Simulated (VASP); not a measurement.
Runs of VASP 6.6.1 on Rb. The structure is that of space group Im-3m (No. 229), or close to it. The cells are those of the table. 

| task | cell | cutoff (eV) | gap on the mesh (eV) | pressure (GPa) |
| --- | --- | --- | --- | --- |
| relaxation of cell and atoms | relaxed to 15 GPa from a = 4.850 Å, angles 70.5, 109.5, 70.5°, 1 atom | 600 | none | 15.0 |
| relaxation of cell and atoms | relaxed from a = 4.850 Å, angles 70.5, 109.5, 70.5°, 1 atom | 600 | none | 0.0 |
| single point | a = 4.960 Å, angles 70.5, 109.5, 70.5°, 1 atom | 520 | none | 0.0 |
| single point | a = 3.508 Å, angles 70.5, 109.5, 70.5°, 1 atom | 520 | none | 15.1 |
| single point | a = 3.054 Å, angles 70.5, 109.5, 70.5°, 1 atom | 520 | none | (a) |

Alike in all rows: level r2SCAN; potentials or basis VASP PAW PBE potentials, release 64 (Rb_sv); no spin polarisation; k mesh 7 × 7 × 7; smearing methfessel-paxton 0.1 eV.

Task: Estimate the missing entries.

Result: (a) 30.5.

Caveats: some runs use coarse meshes; the PAW data sets were made with another functional, which shifts forces and pressure a little; the cell is relaxed towards a set pressure, so the run minimises the enthalpy, not the energy (at least some runs); the cell stands under pressure (at least some runs).

A k mesh can miss the band edges, and the runs leave out spin-orbit coupling on Rb.

A gap of «none» marks levels without a gap at the run's occupations.

Wall times: r2SCAN single point (3 runs), 30 s to 1.9 min each; r2SCAN cell relaxation (2 runs), 4.8 to 19 min each. They ran on one MPI rank of AMD EPYC 7R43 (Zen 3). Launch command: `mpirun -np 1 vasp_std > vasp.out`. This isn't a like-for-like benchmark. The hosts were shared with other jobs.
